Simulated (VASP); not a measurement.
Input of a VASP 6.6.1 run:

INCAR

```
PREC = Accurate
ENCUT = 600
EDIFF = 1E-6
ISMEAR = -1
SIGMA = 0.1
LREAL = F
LASPH = T
NELM = 60
ALGO = Normal
ISIF = 3
LWAVE = F
LCHARG = F
GGA = RE
IBRION = 2
NSW = 80
EDIFFG = -0.01
```

File KPOINTS:

```
regular mesh
0
Gamma
  14 14 8
```

POSCAR

```
Ni
1.0
    2.4917559660      0.0000000000      0.0000000000
   -1.2458779830      2.1579239666      0.0000000000
    0.0000000000      0.0000000000      4.0690374925
Ni
2
Direct
    0.3333333333      0.6666666667      0.2500000000
    0.6666666667      0.3333333333      0.7500000000
```

Potentials or basis: VASP PAW PBE potentials, release 64 (Ni).

Command:

```bash
$ cat potpaw_PBE.64/Ni/POTCAR > POTCAR
$ mpirun -np 1 vasp_std > vasp.out
```

Question: What does it give for the band gap on the k mesh?

Answer: Zero (band 10 reaches 9.10 eV, above the bottom of band 11 at 8.57 eV).

Question: Predict the relaxed cell.

Answer: a = 2.501 Å, b = 2.501 Å, c = 4.110 Å, α = 90.00°, β = 90.00°, γ = 120.00°.

Question: What does it give for the relaxed volume?

Answer: 11.13 Å³/atom.

Step by step:
```tsv
step	energy change (eV)	largest force (eV/Å)	pressure (GPa)	volume (Å³)
1	0.0000	0.0000	3.32	21.88
2	-0.0010	0.0000	-2.74	22.61
3	-0.0040	0.0000	-0.05	22.26
4	-0.0040	0.0000	-0.09	22.27
5	-0.0041	0.0000	-0.03	22.26
6	-0.0041	0.0000	0.01	22.26
```

Caveat: the PAW data sets were made with another functional, which shifts forces and pressure a little; the run has no spin polarisation. Spin polarisation is off, so any magnetic state and its effect on volume and gap are missing.

Time and hardware: the revPBE cell relaxation behind this (2 atoms in its input) took 1.8 min (wall time) on one MPI rank of AMD EPYC 9R45 (Zen 5). The host was shared with other jobs.
